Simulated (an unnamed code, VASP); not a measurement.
## Two plane-wave programs on GaAs

```
CELL_PARAMETERS angstrom
-0.01769 2.81910 2.83679
2.81910 -0.01769 2.83679
2.80142 2.80142 0.00000
ATOMIC_POSITIONS crystal
Ga 0.99912 0.99912 0.00088
As 0.25088 0.25088 0.24912
```

Change from the starting cell: strained cell.

Alike in both runs: functional PBEsol; k mesh 10 × 10 × 10; occupations gaussian, width 0.02 eV; no spin polarisation.

The unnamed code relaxed the structure, and its values are those at the end. VASP's run is a single point on that final structure, the one shown.

```csv
,VASP,unnamed code
version,VASP 6.6.1,unnamed code
potentials or method,"VASP PAW PBE potentials, release 64 (Ga_d, As)","scalar-relativistic, plane waves, PAW"
plane-wave cutoff (eV),500,600
valence electrons in the cell,18,28
```

```tsv
	VASP	unnamed code	unnamed code less VASP
gap on the k mesh at the Fermi level (eV)	0.41	0.39	-0.010
least direct gap on the mesh (eV)	0.41	0.39	-0.010
pressure (GPa)	0.5	0.4	-0.14
```

VASP's potentials were made for PBE, not for PBEsol, and the unnamed code warns of the same on its side. With one functional, cell and mesh, what is left measures potentials, basis and numerics. VASP's potentials hold 18 valence electrons a cell and the unnamed code's 28, so a difference there can come from the potentials and not from the codes. The unnamed code's warnings: stress scf threshold loose.

Run times:

|  | unnamed code | VASP |
| --- | --- | --- |
| wall time | 21 s | not given |
| run on | 3 threads | 1 core |
| processor | Intel Xeon at 2.3 GHz | Intel Xeon 8259CL |
| launch command | `dft run input.yaml --threads 3 --pin off --max-ram 6144MiB --backend cpu --events-out ev --progress --plain --runs-dir out` | `mpirun -np 1 vasp_std > vasp.out` |

Each run was timed once on a shared host, so it is rough. The unnamed code's time covers its whole relaxation, of 4 steps. The unnamed code was a development build.
